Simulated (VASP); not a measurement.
Wanted: the native input for a VASP 6.6.1 run.

```yaml
Task: single point
Functional: PBE
Potentials_or_basis: VASP PAW PBE potentials, release 64 (Mg, Ir, C)
Cutoff: 520 eV
k_mesh: 6 × 6 × 8
Occupations: gaussian, width 0.1 eV
Spin: no spin polarisation
Dipole_correction: no
Further_INCAR_settings: ALGO = Normal; EDIFF = 1e-06; NBANDS = 35
```

The structure of MgIr4C3 lies in POSCAR:

```
MgIr4C3
1.0
    5.5139249171      0.0000000000      0.0000000000
    0.0000000000      5.5139249171      0.0000000000
    0.0000000000      0.0000000000      4.2201214086
Mg Ir C
1 4 3
Direct
    0.5000000000      0.5000000000      0.7584144026
    0.2442701770      0.2442701770      0.2863765669
    0.7557298230      0.7557298230      0.2863765669
    0.7557298230      0.2442701770      0.2863765669
    0.2442701770      0.7557298230      0.2863765669
    0.0000000000      0.0000000000      0.4413888848
    0.5000000000      0.0000000000      0.1767808726
    0.0000000000      0.5000000000      0.1767808726
```

These files were run (other wordings do the same):

INCAR

```
SYSTEM = MgIr4C3
  PREC = Accurate
  ENCUT = 520
  EDIFF = 1E-6
  ISMEAR = 0
  SIGMA = 0.1
  LREAL = .False.
  LASPH = .True.
  NELM = 80
  ALGO = Normal
  ISIF = 2
  LWAVE = .False.
  LCHARG = .False.
  GGA = PE
  NBANDS = 35
```

KPOINTS

```
regular mesh
0
Gamma
  6 6 8
  0 0 0
```

Potentials or basis: VASP PAW PBE potentials, release 64 (Mg, Ir, C).

The run is started by

```sh
$ cat potpaw_PBE.64/Mg/POTCAR potpaw_PBE.64/Ir/POTCAR potpaw_PBE.64/C/POTCAR > POTCAR
$ mpirun -np 1 vasp_std > vasp.out
```

It gave:

```yaml
Pressure: 1.0 GPa
Largest_force: 0.180 eV/Å
Band_gap_on_the_k_mesh: zero (bands 25 and 26 overlap by 1.12 eV)
```

Caveat: spin-orbit coupling is left out, which moves the levels of the heavy elements.

Run time: 88 s on 1 thread of Intel(R) Xeon(R) 6975P-C (Granite Rapids), on a shared host, peak memory 0.35 GiB.
